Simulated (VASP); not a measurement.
# Al4Ru3 (P4/mmm) in VASP: settings compared, part 2 of 2

VASP 6.6.1. Earlier steps stand in the parts before.

### 3 Single point, r2SCAN

This run uses another cell than the first one, of 15.14 Å³/atom.

The input, POSCAR:

```
Al4Ru3
1.0
    5.9753828895      0.0000000000      0.0000000000
    0.0000000000      5.9753828895      0.0000000000
    0.0000000000      0.0000000000      2.9672310736
Al Ru
4 3
Direct
    0.2520050397      0.2520050397      0.5000000000
    0.7479949603      0.7479949603      0.5000000000
    0.7479949603      0.2520050397      0.5000000000
    0.2520050397      0.7479949603      0.5000000000
    0.5000000000      0.0000000000      0.0000000000
    0.0000000000      0.5000000000      0.0000000000
    0.5000000000      0.5000000000      0.0000000000
```

The input, INCAR.step1:

```
PREC = Accurate ; ENCUT = 550
ISMEAR = 0 ; SIGMA = 0.1
LREAL = False ; LASPH = True
NELM = 120 ; NBANDS = 36
GGA = PE ; ALGO = Normal
EDIFF = 1E-5 ; LWAVE = True
LCHARG = False ; GGA_COMPAT = False
```

The input, INCAR.step2:

```
PREC = Accurate ; ENCUT = 550
EDIFF = 1E-6 ; ISMEAR = 0
SIGMA = 0.1 ; LREAL = False
LASPH = True ; NELM = 120
ALGO = Normal ; ISIF = 2
LWAVE = False ; LCHARG = False
METAGGA = R2SCAN ; LMIXTAU = True
NBANDS = 36 ; ISTART = 1
GGA_COMPAT = False
```

The input, KPOINTS:

```
regular mesh
0
Gamma
  6 6 10
```

Potentials or basis: VASP PAW PBE potentials, release 64 (Al, Ru_pv).

Launch:

```
$ cat potpaw_PBE.64/Al/POTCAR potpaw_PBE.64/Ru_pv/POTCAR > POTCAR
$ cp INCAR.step1 INCAR
$ mpirun -np 1 vasp_std > vasp.out
$ cp INCAR.step2 INCAR
$ mpirun -np 1 vasp_std > vasp.out
```

OUTCAR:

```text
PREC = Accurate
   ENCUT = 550
   EDIFF = 1E-6
   ISMEAR = 0
   LREAL = False
   LASPH = True
   NELM = 120
   ISIF = 2
   METAGGA = R2SCAN
   ISTART = 1

 ion  position               nearest neighbor table
   1  0.252  0.252  0.500-   7 2.57   7 2.57   5 2.58   5 2.58   6 2.58   6 2.58   3 2.96   4 2.96
                             4 3.01   3 3.01
   2  0.748  0.748  0.500-   7 2.57   7 2.57   5 2.58   5 2.58   6 2.58   6 2.58   3 2.96   4 2.96
                             4 3.01   3 3.01
   3  0.748  0.252  0.500-   7 2.57   7 2.57   5 2.58   5 2.58   6 2.58   6 2.58   1 2.96   2 2.96
                             1 3.01   2 3.01
   4  0.252  0.748  0.500-   7 2.57   7 2.57   5 2.58   5 2.58   6 2.58   6 2.58   1 2.96   2 2.96
                             1 3.01   2 3.01
   5  0.500  0.000  0.000-   1 2.58   2 2.58   3 2.58   4 2.58   1 2.58   2 2.58   3 2.58   4 2.58
                             7 2.99   7 2.99
   6  0.000  0.500  0.000-   1 2.58   2 2.58   3 2.58   4 2.58   1 2.58   2 2.58   3 2.58   4 2.58
                             7 2.99   7 2.99
   7  0.500  0.500  0.000-   1 2.57   2 2.57   3 2.57   4 2.57   1 2.57   2 2.57   3 2.57   4 2.57
                             5 2.99   6 2.99   5 2.99   6 2.99

  LATTYP: Found a simple tetragonal cell.
 ALAT       =     5.9753828895
 C/A-ratio  =     0.4965758895

  Lattice vectors:

 A1 = (   5.9753828895,   0.0000000000,   0.0000000000)
 A2 = (   0.0000000000,   5.9753828895,   0.0000000000)
 A3 = (   0.0000000000,   0.0000000000,   2.9672310736)

Analysis of symmetry for initial positions (statically):
=====================================================================
 Subroutine PRICEL returns:
 Original cell was already a primitive cell.

 Routine SETGRP: Setting up the symmetry group for a
 simple tetragonal supercell.

 Subroutine GETGRP returns: Found 16 space group operations
 (whereof 16 operations were pure point group operations)
 out of a pool of 16 trial point group operations.

The static configuration has the point symmetry D_4h.

Analysis of symmetry for dynamics (positions and initial velocities):
=====================================================================
 Subroutine PRICEL returns:
 Original cell was already a primitive cell.

 Routine SETGRP: Setting up the symmetry group for a
 simple tetragonal supercell.

 Subroutine GETGRP returns: Found 16 space group operations
 (whereof 16 operations were pure point group operations)
 out of a pool of 16 trial point group operations.

The dynamic configuration has the point symmetry D_4h.

 Subroutine INISYM returns: Found 16 space group operations
 (whereof 16 operations are pure point group operations),
 and found     1 'primitive' translations

----------------------------------------------------------------------------------------

                                     Primitive cell

  volume of cell :     105.9456

  direct lattice vectors                    reciprocal lattice vectors
     5.975382889  0.000000000  0.000000000     0.167353292  0.000000000  0.000000000
     0.000000000  5.975382889  0.000000000     0.000000000  0.167353292  0.000000000
     0.000000000  0.000000000  2.967231074     0.000000000  0.000000000  0.337014535

  length of vectors
     5.975382889  5.975382889  2.967231074     0.167353292  0.167353292  0.337014535

  position of ions in fractional coordinates (direct lattice)
     0.252005040  0.252005040  0.500000000
     0.747994960  0.747994960  0.500000000
[... 69 lines left out ...]
   k-points           NKPTS =     60   k-points in BZ     NKDIM =     60   number of bands    NBANDS=     36
   number of dos      NEDOS =    301   number of ions     NIONS =      7
   total plane-waves  NPLWV =  55296
   dimension x,y,z NGX =    48 NGY =   48 NGZ =   24
   dimension x,y,z NGXF=    96 NGYF=   96 NGZF=   48
   ions per type =               4   3
   NGX,Y,Z   is equivalent  to a cutoff of  13.35, 13.35, 13.45 a.u.
   NGXF,Y,Z  is equivalent  to a cutoff of  26.71, 26.71, 26.89 a.u.
 SYSTEM =  unknown system
   PREC   = accura    normal or accurate (medium, high low for compatibility)
   ISTART =      1    job   : 0-new  1-cont  2-samecut
   ICHARG =      0    charge: 1-file 2-atom 10-const
   ISPIN  =      1    spin polarized calculation?
   LNONCOLLINEAR =      F non collinear calculations
   LSORBIT =      F    spin-orbit coupling
   LASPH  =      T    aspherical Exc in radial PAW
   ENCUT  =  550.0 eV  40.42 Ry    6.36 a.u.  11.43 11.43  5.67*2*pi/ulx,y,z
   NELM   =    120;   NELMIN=  2; NELMDL=  0     # of ELM steps
   EDIFF  = 0.1E-05   stopping-criterion for ELM
   LREAL  =      F    real-space projection
   EDIFFG = 0.1E-04   stopping-criterion for IOM
   NSW    =      0    number of steps for IOM
   IBRION =     -1    ionic relax: 0-MD 1-quasi-New 2-CG
   NFREE  =      0    steps in history (QN), initial steepest desc. (CG)
   ISIF   =      2    stress and relaxation
   ISYM   =      2    0-nonsym 1-usesym 2-fastsym
   POTIM  = 0.5000    time-step for ionic-motion
   TEBEG  =    0.0;   TEEND  =   0.0 temperature during run
   PSTRESS=    0.0 pullay stress
   NELECT =      54.0000    total number of electrons
   NUPDOWN=      -1.0000    fix difference up-down
   EMIN   =  10.00;   EMAX   =-10.00  energy-range for DOS
   EFERMI =   0.00;   METHOD = LEGACY
   ISMEAR =     0;   SIGMA  =   0.10  broadening in eV -4-tet -1-fermi 0-gaus
   EFERMI_NEDOS =   21; number of points for ismear=-14 and -15
   IALGO  =     38    algorithm
   IMIX   =      4    mixing-type and parameters
     AMIX     =   0.40;   BMIX     =  1.00
     AMIX_MAG =   1.60;   BMIX_MAG =  1.00
  volume/ion in A,a.u.               =      15.14       102.14
  Fermi-wavevector in a.u.,A,eV,Ry     =   1.307711  2.471216 23.267435  1.710108
  Thomas-Fermi vector in A             =   2.438427
   LORBIT       =      0    0 simple, 1 ext, 2 COOP (PROOUT), +10 PAW based schemes
   METAGGA = R2SCAN    functional components
   LHFCALC =     F    Hartree Fock is set to
   AEXX    =    0.0000 exact exchange contribution
   IVDW    =     0    specifies the selected vdW correction
   LEPSILON=     F    determine dielectric tensor
   LRPA    =     F    only Hartree local field effects (RPA)
 non-spin polarized calculation
 Gauss-broadening in eV      SIGMA  =   0.10
  energy-cutoff  :      550.00
  volume of cell :      105.95
 maximum number of plane-waves:      3143
 NGX is ok and might be reduce to    48

 number of electron      53.9999987 magnetization

 Free energy of the ion-electron system (eV)
  ---------------------------------------------------
  ext. energy  EPLUGINS =         0.00000000
  ---------------------------------------------------
  free energy    TOTEN  =      -107.78884335 eV

  energy without entropy =     -107.76755612  energy(sigma->0) =     -107.77819974

 E-fermi :   8.9044     XC(G=0): -12.4705

 val. band max:        8.9036145031   @ k =   0.5000   0.0000   0.1000
 cond. band min:       8.9244337628   @ k =   0.1667   0.0000   0.1000
 fundamental gap:      0.0208192597
 Fermi energy:         8.9044304168

 k-point     1 :       0.0000    0.0000    0.0000
  band No.  band energies     occupation
      1     -34.3845      2.00000
      2     -34.3845      2.00000
      3     -34.2083      2.00000
      4     -34.2083      2.00000
      5     -34.2007      2.00000
      6     -34.1990      2.00000
[... 925 lines left out ...]
     35      15.2985      0.00000
     36      16.7618      0.00000

 [... further k-points ...]

------------------------ aborting loop because EDIFF is reached ----------------------------------------

  FORCE on cell =-STRESS in cart. coord.  units (eV):
  Direction    XX          YY          ZZ          XY          YZ          ZX
  --------------------------------------------------------------------------------------
  -------------------------------------------------------------------------------------
  Total       -2.2579623     -2.2579623     -2.3857753      0.0000000      0.0000000      0.0000000
  in kB      -34.1463599    -34.1463599    -36.0792308      0.0000000      0.0000000      0.0000000
  external PRESSURE =     -34.7906502 kB  Pullay stress =       0.0000000 kB

 VOLUME and BASIS-vectors are now :
 -----------------------------------------------------------------------------
  energy-cutoff  :      550.00
  volume of cell :      105.95
      direct lattice vectors                 reciprocal lattice vectors
     5.975382889  0.000000000  0.000000000     0.167353292  0.000000000  0.000000000
     0.000000000  5.975382889  0.000000000     0.000000000  0.167353292  0.000000000
     0.000000000  0.000000000  2.967231074     0.000000000  0.000000000  0.337014535

 POSITION                                       TOTAL-FORCE (eV/Angst)
 -----------------------------------------------------------------------------------
      1.50583      1.50583      1.48362         0.165309      0.165309      0.000000
      4.46956      4.46956      1.48362        -0.165309     -0.165309     -0.000000
      4.46956      1.50583      1.48362        -0.165309      0.165309     -0.000000
      1.50583      4.46956      1.48362         0.165309     -0.165309      0.000000
      2.98769      0.00000      0.00000         0.000000      0.000000     -0.000000
      0.00000      2.98769      0.00000         0.000000      0.000000     -0.000000
      2.98769      2.98769      0.00000         0.000000      0.000000     -0.000000
 -----------------------------------------------------------------------------------
    total drift:                                0.000000      0.000000      0.000000

  FREE ENERGIE OF THE ION-ELECTRON SYSTEM (eV)
  ---------------------------------------------------
  free  energy   TOTEN  =      -107.7888433525 eV

  energy  without entropy=     -107.7675561248  energy(sigma->0) =     -107.77819974
```

It took 17 min on 1 thread of Oxide Virtual Turin-like, shared host; peak memory 0.33 GiB.

What came out:

| Item | Value |
| --- | --- |
| Free energy | -107.7888 eV |
| Pressure | -3.5 GPa |
| Largest force | 0.234 eV/Å |
| Band gap on the k mesh | zero (bands 27 and 28 overlap by 2.40 eV) |

Forces in eV/Å, atoms in the order of the input:
```
Al   0.165  0.165  0.000
Al  -0.165 -0.165  0.000
Al  -0.165  0.165  0.000
Al   0.165 -0.165  0.000
Ru   0.000  0.000  0.000
Ru   0.000  0.000  0.000
Ru   0.000  0.000  0.000
```

Caveat: the cell stands under tension; the PAW data sets were made with another functional, which shifts forces and pressure a little.

The gap in the log of VASP goes by the Fermi energy; the results here count the filled bands.